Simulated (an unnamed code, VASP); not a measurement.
# CrSiS in VASP and in the unnamed code

```xyz
3
Lattice="2.1467 1.2394 2.8202 -2.1467 1.2394 2.8202 0.0000 -2.4788 2.8202" Properties=species:S:1:pos:R:3 pbc="T T T"
Cr    0.0000    0.0000    6.5546
Si    0.0000    0.0000    0.5720
S     0.0000    0.0000    4.1597
```

Alike in both runs: functional PBE; k mesh 4 × 4 × 4; occupations gaussian, width 0.15 eV; collinear spin.

The unnamed code relaxed the structure, and its values are those at the end. VASP's run is a single point on that final structure, the one shown.

```csv
,VASP,unnamed code
version,VASP 6.6.1,unnamed code
potentials or method,"VASP PAW PBE potentials, release 64 (Cr_pv, Si, S), cutoff 520 eV","scalar-relativistic, plane waves, PAW"
valence electrons in the cell,22,24
```

VASP gave:

* gap on the k mesh at the Fermi level (eV): none
* pressure (GPa): -0.1
* rms of the force components (eV/Å): 0.027
* net moment per atom (μB): 0.62
* size of the moment on the site where the two differ most (μB): 1.95

Problem. What did the unnamed code give for the same quantities?

Solution. gap on the k mesh at the Fermi level (eV): none; pressure (GPa): -0.1; rms of the force components (eV/Å): 0.025; net moment per atom (μB): 0.62; size of the moment on the site where the two differ most (μB): 1.79.

Site moments also hang on the region over which each program counts them. A gap of «none» marks a metal or a gap that the smearing closes. VASP's potentials hold 22 valence electrons a cell and the unnamed code's 24, so a difference there can come from the potentials and not from the codes.

The k mesh is coarse, so the values compare programs but aren't converged.

How long it took:

- unnamed code: 37 s of wall time on 1 thread of an Arm Neoverse V1, started by `dft run input.yaml --threads 1 --pin off --max-ram 2560MiB --backend cpu --events-out ev --progress --plain --runs-dir out`.

Each time is that of a single run on a shared host, so it is rough. The unnamed code's time covers its whole relaxation, of 9 steps. The unnamed code was a development build.
